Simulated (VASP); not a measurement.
A run of VASP 6.6.1 is set up as follows.

File INCAR:

```
SYSTEM = TaSi27C26
PREC = Accurate
ENCUT = 520
EDIFF = 1E-7
ISMEAR = -1
SIGMA = 0.01
LREAL = Auto
LASPH = .TRUE.
NELM = 150
ALGO = Normal
ISIF = 2
LWAVE = .FALSE.
LCHARG = .FALSE.
ISPIN = 2
MAGMOM = 0 0 0 0 0 0 0 0 0 0 0 0 0 0 0 0 0 0 0 0 0 0 0 0 0 0 0 1 0 0 0 0 0 0 0 0 0 0 0 0 0 0 0 0 0 0 0 0 0 0 0 0 0 0
LORBIT = 11
LMAXMIX = 4
GGA = PE
IBRION = 2
NSW = 60
EDIFFG = -0.03
LUSENCCL = .FALSE.
```

Contents of KPOINTS:

```
regular mesh
0
G
  3 3 3
  0 0 0
```

File POSCAR:

```
TaSi27C26
1.0
    0.0000000000      6.5370000000      6.5370000000
    6.5370000000      0.0000000000      6.5370000000
    6.5370000000      6.5370000000      0.0000000000
Si Ta C
27 1 26
Direct
    0.0000000000      0.0000000000      0.0000000000
    0.0000000000      0.0000000000      0.3333333333
    0.0000000000      0.0000000000      0.6666666667
    0.0000000000      0.3333333333      0.0000000000
    0.0000000000      0.3333333333      0.3333333333
    0.0000000000      0.3333333333      0.6666666667
    0.0000000000      0.6666666667      0.0000000000
    0.0000000000      0.6666666667      0.3333333333
    0.0000000000      0.6666666667      0.6666666667
    0.3333333333      0.0000000000      0.0000000000
    0.3333333333      0.0000000000      0.3333333333
    0.3333333333      0.0000000000      0.6666666667
    0.3333333333      0.3333333333      0.0000000000
    0.3333333333      0.3333333333      0.3333333333
    0.3333333333      0.3333333333      0.6666666667
    0.3333333333      0.6666666667      0.0000000000
    0.3333333333      0.6666666667      0.3333333333
    0.3333333333      0.6666666667      0.6666666667
    0.6666666667      0.0000000000      0.0000000000
    0.6666666667      0.0000000000      0.3333333333
    0.6666666667      0.0000000000      0.6666666667
    0.6666666667      0.3333333333      0.0000000000
    0.6666666667      0.3333333333      0.3333333333
    0.6666666667      0.3333333333      0.6666666667
    0.6666666667      0.6666666667      0.0000000000
    0.6666666667      0.6666666667      0.3333333333
    0.6666666667      0.6666666667      0.6666666667
    0.0833333333      0.0833333333      0.0833333333
    0.0833333333      0.0833333333      0.4166666667
    0.0833333333      0.0833333333      0.7500000000
    0.0833333333      0.4166666667      0.0833333333
    0.0833333333      0.4166666667      0.4166666667
    0.0833333333      0.4166666667      0.7500000000
    0.0833333333      0.7500000000      0.0833333333
    0.0833333333      0.7500000000      0.4166666667
    0.0833333333      0.7500000000      0.7500000000
    0.4166666667      0.0833333333      0.0833333333
    0.4166666667      0.0833333333      0.4166666667
    0.4166666667      0.0833333333      0.7500000000
    0.4166666667      0.4166666667      0.0833333333
    0.4166666667      0.4166666667      0.4166666667
    0.4166666667      0.4166666667      0.7500000000
    0.4166666667      0.7500000000      0.0833333333
    0.4166666667      0.7500000000      0.4166666667
    0.4166666667      0.7500000000      0.7500000000
    0.7500000000      0.0833333333      0.0833333333
    0.7500000000      0.0833333333      0.4166666667
    0.7500000000      0.0833333333      0.7500000000
    0.7500000000      0.4166666667      0.0833333333
    0.7500000000      0.4166666667      0.4166666667
    0.7500000000      0.4166666667      0.7500000000
    0.7500000000      0.7500000000      0.0833333333
    0.7500000000      0.7500000000      0.4166666667
    0.7500000000      0.7500000000      0.7500000000
```

Potentials or basis: VASP PAW PBE potentials, release 64 (Si, Ta_pv, C).

Launch:

```bash
$ cat potpaw_PBE.64/Si/POTCAR potpaw_PBE.64/Ta_pv/POTCAR potpaw_PBE.64/C/POTCAR > POTCAR
$ mpirun -np 1 vasp_std > vasp.out
```

Q: Estimate the site moments.

A: Si -0.00, +0.00 (each value once); Ta +0.20; C +0.00, -0.00 (each value once) μB.

Q: Predict the energy gained by relaxing.

A: 239.1 meV/atom.

Step by step:
```tsv
step	energy change (eV)	largest force (eV/Å)	pressure (GPa)
1	0.0000	16.9219	17.07
2	-9.1134	3.4458	9.32
3	-12.4139	1.4519	11.26
4	-12.4184	1.4510	11.35
5	-12.8335	0.4931	11.28
6	-12.8704	0.3624	11.23
7	-12.9030	0.1738	11.35
8	-12.9063	0.1235	11.32
9	-12.9091	0.0359	11.33
10	-12.9092	0.0259	11.32
```

The PBE relaxation behind this (54 atoms in its input) took 34 min on one NVIDIA H100 GPU, with one MPI rank of AMD EPYC 7R13 (Zen 3). The host and GPU were shared, so the time is rough.
